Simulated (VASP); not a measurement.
# ZnGe2P6 (R-3m) in VASP: further runs, part 2 of 2

VASP 6.6.1. The steps go on from the part before.

## (3) Single point, PBE+D3(BJ)

This run uses another cell than the first one, of 17.99 Å³/atom.

File INCAR:

```
SYSTEM = ZnGe2P6
PREC = Accurate
ENCUT = 520
EDIFF = 1E-6
ISMEAR = 0
SIGMA = 0.1
LREAL = .False.
LASPH = .True.
NELM = 80
ALGO = Normal
ISIF = 2
LWAVE = .False.
LCHARG = .False.
GGA = PE
IVDW = 12
NBANDS = 45
```

File KPOINTS:

```
Automatic mesh
0
Gamma
  6 6 6
  0 0 0
```

File POSCAR:

```
ZnGe2P6
1.0
    3.4474535082      1.9903882110      3.9325735494
   -3.4474535082      1.9903882110      3.9325735494
    0.0000000000     -3.9807764219      3.9325735494
Ge P Zn
2 6 1
Direct
    0.2259439353      0.2259439353      0.2259439353
    0.7740560647      0.7740560647      0.7740560647
    0.7948063969      0.3080223812      0.7948063969
    0.7948063969      0.7948063969      0.3080223812
    0.3080223812      0.7948063969      0.7948063969
    0.2051936031      0.6919776188      0.2051936031
    0.6919776188      0.2051936031      0.2051936031
    0.2051936031      0.2051936031      0.6919776188
    0.5000000000      0.5000000000      0.5000000000
```

Potentials or basis: VASP PAW PBE potentials, release 64 (Ge_d, P, Zn).

Started as:

```bash
cat potpaw_PBE.64/Ge_d/POTCAR potpaw_PBE.64/P/POTCAR potpaw_PBE.64/Zn/POTCAR > POTCAR
mpirun -np 1 vasp_std > vasp.out
```

OUTCAR:

```text
SYSTEM = ZnGe2P6
   PREC = Accurate
   ENCUT = 520
   EDIFF = 1E-6
   ISMEAR = 0
   LREAL = .False.
   LASPH = .True.
   NELM = 80
   ISIF = 2
   GGA = PE
   IVDW = 12
 IVDW          = 12

 ion  position               nearest neighbor table
   1  0.226  0.226  0.226-   8 2.56   7 2.56   6 2.56
   2  0.774  0.774  0.774-   4 2.56   3 2.56   5 2.56
   3  0.795  0.308  0.795-   7 2.20   8 2.20   9 2.49   2 2.56
   4  0.795  0.795  0.308-   6 2.20   7 2.20   9 2.49   2 2.56
   5  0.308  0.795  0.795-   6 2.20   8 2.20   9 2.49   2 2.56
   6  0.205  0.692  0.205-   5 2.20   4 2.20   9 2.49   1 2.56
   7  0.692  0.205  0.205-   3 2.20   4 2.20   9 2.49   1 2.56
   8  0.205  0.205  0.692-   3 2.20   5 2.20   9 2.49   1 2.56
   9  0.500  0.500  0.500-   3 2.49   5 2.49   6 2.49   7 2.49   4 2.49   8 2.49

  LATTYP: Found a trigonal (rhomboedric) cell.
 ALAT       =     5.5956872360
 COS(alpha) =     0.2408633352

  Lattice vectors:

 A1 = (   3.4474535082,   1.9903882110,   3.9325735494)
 A2 = (  -3.4474535082,   1.9903882110,   3.9325735494)
 A3 = (   0.0000000000,  -3.9807764219,   3.9325735494)

Analysis of symmetry for initial positions (statically):
=====================================================================
 Subroutine PRICEL returns:
 Original cell was already a primitive cell.

 Routine SETGRP: Setting up the symmetry group for a
 trigonal (rhombohedral) supercell.

 Subroutine GETGRP returns: Found 12 space group operations
 (whereof 12 operations were pure point group operations)
 out of a pool of 12 trial point group operations.

The static configuration has the point symmetry D_3d.

Analysis of symmetry for dynamics (positions and initial velocities):
=====================================================================
 Subroutine PRICEL returns:
 Original cell was already a primitive cell.

 Routine SETGRP: Setting up the symmetry group for a
 trigonal (rhombohedral) supercell.

 Subroutine GETGRP returns: Found 12 space group operations
 (whereof 12 operations were pure point group operations)
 out of a pool of 12 trial point group operations.

The dynamic configuration has the point symmetry D_3d.

 Subroutine INISYM returns: Found 12 space group operations
 (whereof 12 operations are pure point group operations),
 and found     1 'primitive' translations

----------------------------------------------------------------------------------------

                                     Primitive cell

  volume of cell :     161.9065

  direct lattice vectors                    reciprocal lattice vectors
     3.447453508  1.990388211  3.932573549     0.145034588  0.083735759  0.084762136
    -3.447453508  1.990388211  3.932573549    -0.145034588  0.083735759  0.084762136
     0.000000000 -3.980776422  3.932573549     0.000000000 -0.167471517  0.084762136

  length of vectors
     5.595687236  5.595687236  5.595687236     0.187700103  0.187700103  0.187700103

  position of ions in fractional coordinates (direct lattice)
     0.225943935  0.225943935  0.225943935
     0.774056065  0.774056065  0.774056065
     0.794806397  0.308022381  0.794806397
     0.794806397  0.794806397  0.308022381
     0.308022381  0.794806397  0.794806397
[... 68 lines left out ...]
 -0.333333  0.500000  0.166667     12.000000
 [... further k-points ...]
   k-points           NKPTS =     32   k-points in BZ     NKDIM =     32   number of bands    NBANDS=     45
   number of dos      NEDOS =    301   number of ions     NIONS =      9
   total plane-waves  NPLWV =  74088
   dimension x,y,z NGX =    42 NGY =   42 NGZ =   42
   dimension x,y,z NGXF=    84 NGYF=   84 NGZF=   84
   ions per type =               2   6   1
   NGX,Y,Z   is equivalent  to a cutoff of  12.48, 12.48, 12.48 a.u.
   NGXF,Y,Z  is equivalent  to a cutoff of  24.96, 24.96, 24.96 a.u.
 SYSTEM =  ZnGe2P6
   PREC   = accura    normal or accurate (medium, high low for compatibility)
   ISTART =      0    job   : 0-new  1-cont  2-samecut
   ICHARG =      2    charge: 1-file 2-atom 10-const
   ISPIN  =      1    spin polarized calculation?
   LNONCOLLINEAR =      F non collinear calculations
   LSORBIT =      F    spin-orbit coupling
   LASPH  =      T    aspherical Exc in radial PAW
   ENCUT  =  520.0 eV  38.22 Ry    6.18 a.u.  10.40 10.40 10.40*2*pi/ulx,y,z
   NELM   =     80;   NELMIN=  2; NELMDL= -5     # of ELM steps
   EDIFF  = 0.1E-05   stopping-criterion for ELM
   LREAL  =      F    real-space projection
   EDIFFG = 0.1E-04   stopping-criterion for IOM
   NSW    =      0    number of steps for IOM
   IBRION =     -1    ionic relax: 0-MD 1-quasi-New 2-CG
   NFREE  =      0    steps in history (QN), initial steepest desc. (CG)
   ISIF   =      2    stress and relaxation
   ISYM   =      2    0-nonsym 1-usesym 2-fastsym
   POTIM  = 0.5000    time-step for ionic-motion
   TEBEG  =    0.0;   TEEND  =   0.0 temperature during run
   PSTRESS=    0.0 pullay stress
   NELECT =      70.0000    total number of electrons
   NUPDOWN=      -1.0000    fix difference up-down
   EMIN   =  10.00;   EMAX   =-10.00  energy-range for DOS
   EFERMI =   0.00;   METHOD = LEGACY
   ISMEAR =     0;   SIGMA  =   0.10  broadening in eV -4-tet -1-fermi 0-gaus
   EFERMI_NEDOS =   21; number of points for ismear=-14 and -15
   IALGO  =     38    algorithm
   IMIX   =      4    mixing-type and parameters
     AMIX     =   0.40;   BMIX     =  1.00
     AMIX_MAG =   1.60;   BMIX_MAG =  1.00
  volume/ion in A,a.u.               =      17.99       121.40
  Fermi-wavevector in a.u.,A,eV,Ry     =   1.237901  2.339295 20.849568  1.532400
  Thomas-Fermi vector in A             =   2.372449
   LORBIT       =      0    0 simple, 1 ext, 2 COOP (PROOUT), +10 PAW based schemes
   GGA     = PE    functional components
   LHFCALC =     F    Hartree Fock is set to
   AEXX    =    0.0000 exact exchange contribution
   IVDW    =    12    specifies the selected vdW correction
   LEPSILON=     F    determine dielectric tensor
   LRPA    =     F    only Hartree local field effects (RPA)
 non-spin polarized calculation
 Gauss-broadening in eV      SIGMA  =   0.10
  energy-cutoff  :      520.00
  volume of cell :      161.91
 maximum number of plane-waves:      4407
 NGX is ok and might be reduce to    42
   NGX = 21   NGY = 21   NGZ = 21

 number of electron      69.9999973 magnetization

 Free energy of the ion-electron system (eV)
  ---------------------------------------------------
  ext. energy  EPLUGINS =         0.00000000
  ---------------------------------------------------
  free energy    TOTEN  =       -41.70744458 eV

  energy without entropy =      -41.69824536  energy(sigma->0) =      -41.70284497

 E-fermi :   6.7995     XC(G=0): -10.4721

 val. band max:        6.7800211176   @ k =   0.5000   0.3333   0.0000
 cond. band min:       6.8323074271   @ k =  -0.3333   0.3333   0.3333
 fundamental gap:      0.0522863094
 Fermi energy:         6.7995126470

 k-point     1 :       0.0000    0.0000    0.0000
  band No.  band energies     occupation
      1     -18.0660      2.00000
      2     -18.0660      2.00000
      3     -18.0646      2.00000
      4     -18.0646      2.00000
      5     -18.0540      2.00000
      6     -18.0540      2.00000
[... 1141 lines left out ...]
     44      10.2795      0.00000
     45      10.5772      0.00000

 [... further k-points ...]

------------------------ aborting loop because EDIFF is reached ----------------------------------------

 Edisp (eV)   -3.41800

 E8    (eV) :    -1.3609

  FORCE on cell =-STRESS in cart. coord.  units (eV):
  Direction    XX          YY          ZZ          XY          YZ          ZX
  --------------------------------------------------------------------------------------
  -------------------------------------------------------------------------------------
  Total      -0.22890    -0.22890     0.02989     0.00000     0.00000     0.00000
  in kB      -2.26513    -2.26513     0.29577     0.00000     0.00000     0.00000
  external pressure =       -1.41 kB  Pullay stress =        0.00 kB

 VOLUME and BASIS-vectors are now :
 -----------------------------------------------------------------------------
  energy-cutoff  :      520.00
  volume of cell :      161.91
      direct lattice vectors                 reciprocal lattice vectors
     3.447453508  1.990388211  3.932573549     0.145034588  0.083735759  0.084762136
    -3.447453508  1.990388211  3.932573549    -0.145034588  0.083735759  0.084762136
     0.000000000 -3.980776422  3.932573549     0.000000000 -0.167471517  0.084762136

 POSITION                                       TOTAL-FORCE (eV/Angst)
 -----------------------------------------------------------------------------------
      0.00000      0.00000      2.66562         0.000000      0.000000      0.006939
      0.00000      0.00000      9.13210         0.000000     -0.000000     -0.006939
      1.67817     -0.96889      7.46259         0.039825     -0.022993      0.031547
      0.00000      1.93778      7.46259         0.000000      0.045986      0.031547
     -1.67817     -0.96889      7.46259        -0.039825     -0.022993      0.031547
     -1.67817      0.96889      4.33513        -0.039825      0.022993     -0.031547
      1.67817      0.96889      4.33513         0.039825      0.022993     -0.031547
      0.00000     -1.93778      4.33513         0.000000     -0.045986     -0.031547
      0.00000      0.00000      5.89886        -0.000000     -0.000000     -0.000000
 -----------------------------------------------------------------------------------
    total drift:                                0.000000     -0.000000      0.000000

  FREE ENERGIE OF THE ION-ELECTRON SYSTEM (eV)
  ---------------------------------------------------
  free  energy   TOTEN  =       -45.1254401020 eV

  energy  without entropy=      -45.1162408839  energy(sigma->0) =      -45.12084049
```

It took 4.2 min on 1 thread of Intel Xeon Platinum 8375C at 2.90GHz (Ice Lake), shared host; peak memory 0.39 GiB.

Results:

```
Free energy                : -45.1254 eV
Pressure                   : -0.1 GPa
Largest force              : 0.056 eV/Å
Band gap on the k mesh     : zero (bands 35 and 36 overlap by 0.13 eV)
Dispersion energy per atom : -0.380 eV
```

Forces on the atoms (eV/Å):
```
Ge   0.000  0.000  0.007
Ge   0.000  0.000 -0.007
P    0.040 -0.023  0.032
P    0.000  0.046  0.032
P   -0.040 -0.023  0.032
P   -0.040  0.023 -0.032
P    0.040  0.023 -0.032
P    0.000 -0.046 -0.032
Zn   0.000  0.000  0.000
```

Stress tensor (GPa, compression positive):
```
-0.23  0.00  0.00
 0.00 -0.23  0.00
 0.00  0.00  0.03
```

## (4) Relaxation of cell and atoms, PBE+D3(BJ)

File INCAR:

```
PREC = Accurate
ENCUT = 600
EDIFF = 1E-6
ISMEAR = 0
SIGMA = 0.1
LREAL = False
LASPH = True
NELM = 80
ALGO = Normal
ISIF = 3
LWAVE = False
LCHARG = False
GGA = PE
IVDW = 12
IBRION = 2
NSW = 90
EDIFFG = -0.0325
```

File KPOINTS:

```
regular mesh
0
Gamma
  6 6 6
```

File POSCAR:

```
ZnGe2P6
1.0
    3.6185961110      2.0891974388      3.2690969478
   -3.6185961110      2.0891974388      3.2690969478
    0.0000000000     -4.1783948776      3.2690969478
Ge P Zn
2 6 1
Direct
    0.2616851978      0.2616851978      0.2616851978
    0.7383148022      0.7383148022      0.7383148022
    0.7826299118      0.2595334790      0.7826299118
    0.7826299118      0.7826299118      0.2595334790
    0.2595334790      0.7826299118      0.7826299118
    0.2173700882      0.7404665210      0.2173700882
    0.7404665210      0.2173700882      0.2173700882
    0.2173700882      0.2173700882      0.7404665210
    0.5000000000      0.5000000000      0.5000000000
```

Started as:

```bash
cat potpaw_PBE.64/Ge_d/POTCAR potpaw_PBE.64/P/POTCAR potpaw_PBE.64/Zn/POTCAR > POTCAR
mpirun -np 1 vasp_std > vasp.out
```

Wall time 48 min (1 thread of Intel Xeon Platinum 8375C at 2.90GHz (Ice Lake), shared host); peak memory 0.44 GiB.

The run converged. Its results:

```
Free energy                           : -45.1164 eV
Relaxed volume                        : 17.82 Å³/atom
Relaxed cell                          : a = 5.558 Å, b = 5.558 Å, c = 5.558 Å, α = 77.11°, β = 77.11°, γ = 77.11°
Space group after relaxing (to 0.1 Å) : R-3m (No. 166)
Energy gained by relaxing             : 178.2 meV/atom
Ionic steps                           : 21
Pressure after relaxing               : -0.1 GPa
Largest force after relaxing          : 0.025 eV/Å
Band gap on the k mesh                : zero (bands 35 and 36 overlap by 0.18 eV)
Dispersion energy per atom            : -0.384 eV
```

Forces in eV/Å, atoms in the order of the input:
```
Ge   0.000  0.000  0.024
Ge   0.000  0.000 -0.024
P   -0.009  0.005 -0.023
P    0.000 -0.011 -0.023
P    0.009  0.005 -0.023
P    0.009 -0.005  0.023
P   -0.009 -0.005  0.023
P    0.000  0.011  0.023
Zn   0.000  0.000  0.000
```

Stress tensor (GPa, compression positive):
```
-0.29  0.00  0.00
 0.00 -0.29  0.00
 0.00  0.00  0.27
```

Step by step:
| step | energy change (eV) | largest force (eV/Å) | pressure (GPa) | volume (Å³) |
| --- | --- | --- | --- | --- |
| 1 | 0.0000 | 2.5646 | 5.85 | 148.29 |
| 2 | -0.8348 | 0.6764 | -2.66 | 161.45 |
| 3 | -0.8540 | 0.6872 | -3.80 | 164.24 |
| 4 | -1.1582 | 0.4925 | -0.05 | 157.61 |
| 5 | -1.1721 | 0.6482 | 1.00 | 156.06 |
| 6 | -1.3327 | 0.5006 | 0.85 | 155.62 |
| 7 | -1.4267 | 0.4254 | 0.77 | 154.85 |
| 8 | -1.5227 | 0.2993 | -0.38 | 157.27 |
| 9 | -1.5466 | 0.2797 | -1.22 | 159.12 |
| 10 | -1.5601 | 0.2379 | 1.41 | 155.80 |
| 11 | -1.5715 | 0.0507 | 0.31 | 157.13 |
| 12 | -1.5823 | 0.0731 | 0.32 | 157.45 |
| 13 | -1.5905 | 0.1601 | 0.32 | 158.27 |
| 14 | -1.5950 | 0.1611 | -0.25 | 159.38 |
| 15 | -1.5950 | 0.1592 | -0.22 | 159.35 |
| 16 | -1.5992 | 0.1050 | 0.07 | 159.08 |
| 17 | -1.6000 | 0.0728 | 0.20 | 158.93 |
| 18 | -1.6001 | 0.0632 | 0.23 | 158.89 |
| 19 | -1.6015 | 0.0533 | 0.05 | 159.45 |
| 20 | -1.6023 | 0.0344 | -0.19 | 160.32 |
| 21 | -1.6035 | 0.0251 | -0.10 | 160.42 |

Final structure:
```yaml
crystal:
  lattice:
    - [3.46406, 1.99998, 3.85930]
    - [-3.46406, 1.99998, 3.85930]
    - [0.00000, -3.99995, 3.85930]
  atoms:
    - { symbol: Ge, position: [0.22427, 0.22427, 0.22427] }
    - { symbol: Ge, position: [0.77573, 0.77573, 0.77573] }
    - { symbol: P, position: [0.79503, 0.30314, 0.79503] }
    - { symbol: P, position: [0.79503, 0.79503, 0.30314] }
    - { symbol: P, position: [0.30314, 0.79503, 0.79503] }
    - { symbol: P, position: [0.20497, 0.69686, 0.20497] }
    - { symbol: P, position: [0.69686, 0.20497, 0.20497] }
    - { symbol: P, position: [0.20497, 0.20497, 0.69686] }
    - { symbol: Zn, position: [0.50000, 0.50000, 0.50000] }
```

Levels at points of the mesh, in eV from the Fermi level:
| k point | band 32 | band 33 | band 34 | band 35 | band 36 | band 37 | band 38 | band 39 |
| --- | --- | --- | --- | --- | --- | --- | --- | --- |
| (0.00, 0.00, 0.00) | -3.24 | -3.24 | -1.59 | -1.59 | 0.48 | 0.48 | 1.25 | 1.59 |
| (0.50, 0.00, 0.00) | -2.33 | -1.74 | -1.45 | -1.00 | 0.27 | 1.13 | 1.61 | 1.90 |
| (0.50, 0.50, 0.00) | -1.91 | -1.87 | -0.63 | -0.07 | 0.37 | 0.41 | 0.60 | 0.86 |
| (0.50, 0.50, 0.50) | -1.40 | -1.25 | -1.25 | -0.11 | -0.11 | 0.12 | 0.25 | 0.25 |

Zero-point motion and thermal expansion aren't in these numbers.

## (5) Overview

```tsv
task	cell	k mesh	cutoff (eV)	gap on the mesh (eV)	pressure (GPa)	largest force (eV/Å)
single point	a = 5.305 Å, angles 86.0°, 9 atoms, atomic positions A	3 × 3 × 3	520	none	5.8	2.74
single point	a = 5.596 Å, angles 76.1°, 9 atoms, atomic positions B	6 × 6 × 6	520	none	-0.1	0.06
relaxation of cell and atoms	relaxed from a = 5.305 Å, angles 86.0°, 9 atoms, atomic positions A	6 × 6 × 6	600	none	-0.1	0.03
```

Alike in all rows: level PBE+D3(BJ); potentials or basis VASP PAW PBE potentials, release 64 (Ge_d, P, Zn); no spin polarisation; smearing gaussian 0.1 eV.

Caveats: some runs use coarse meshes; forces of over 1 eV/Å act on the atoms, so gaps and moduli don't describe the material at rest (at least some runs).

Absolute energies hang on the potentials; compare differences alone.

The gap in the log of VASP goes by the Fermi energy; the results here count the filled bands.